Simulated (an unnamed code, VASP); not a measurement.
# Two plane-wave programs on ZnO

```
CELL_PARAMETERS angstrom
0.00000 1.93285 2.73305
1.93285 0.00000 2.73305
1.93285 1.93285 0.00000
ATOMIC_POSITIONS crystal
Zn 0.00000 0.00000 0.00000
O 0.50000 0.50000 0.50000
```

Alike in both runs: task single point; functional LDA; k mesh 12 × 12 × 12; occupations gaussian, width 0.05 eV; no spin polarisation.

|  | VASP | unnamed code |
| --- | --- | --- |
| version | VASP 6.6.1 | unnamed code |
| potentials or method | VASP PAW LDA potentials, release 64 (Zn, O_h) | scalar-relativistic, plane waves, PAW |
| plane-wave cutoff (eV) | 1340 | 420 |
| valence electrons in the cell | 18 | 18 |

```tsv
	VASP	unnamed code	unnamed code less VASP
gap on the k mesh at the Fermi level (eV)	0.27	0.27	0.000
least direct gap on the mesh (eV)	3.10	3.10	-0.002
pressure (GPa)	15.6	13.8	-1.81
traceless stress, the component that is largest in VASP (GPa)	-23.42	-21.56	+1.854
```

LDA's correlation is that of Perdew and Zunger in VASP and of Perdew and Wang (1992) in the unnamed code.
